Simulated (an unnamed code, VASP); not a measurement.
**WS2 in VASP and in the unnamed code**

```
S W
1.0
     3.15300    0.00000    0.00000
    -1.57650    2.73058    0.00000
     0.00000    0.00000   33.46200
S W
6 3
Direct
  0.66667 0.33333 0.26896
  0.66667 0.33333 0.36286
  0.33333 0.66667 0.45305
  0.33333 0.66667 0.54695
  0.66667 0.33333 0.63714
  0.66667 0.33333 0.73104
  0.33333 0.66667 0.31591
  0.66667 0.33333 0.50000
  0.33333 0.66667 0.68409
```

Alike in both runs: task single point; functional HSE06; k mesh 6 × 6 × 1; occupations gaussian, width 0.02 eV; no spin polarisation.

|  | VASP | unnamed code |
| --- | --- | --- |
| version | VASP 6.6.1 | unnamed code |
| potentials or method | VASP PAW PBE potentials, release 64 (S, W_sv) | scalar-relativistic, plane waves, PAW |
| plane-wave cutoff (eV) | 520 | 420 |
| valence electrons in the cell | 78 | 78 |

|  | VASP | unnamed code | unnamed code less VASP |
| --- | --- | --- | --- |
| gap on the k mesh at the Fermi level (eV) | 1.77 | 1.76 | -0.014 |
| least direct gap on the mesh (eV) | 2.36 | 2.36 | +0.002 |

The functional is the same, so the differences come from potentials, cutoffs and numerics. The unnamed code's warnings: slab cell height set.

Neither program's run includes spin-orbit coupling.

Run times:

- unnamed code: 58 s of wall time on 8 threads of an Arm Neoverse V1, started by `dft run input.yaml --threads 8 --pin off --max-ram 24576MiB --backend cpu --events-out ev --progress --plain --runs-dir out`.

Each run was timed once on a host shared with other jobs, which can slow it. A time includes anything else that the run computed. The unnamed code was a development build. These times show the scale of the cost.
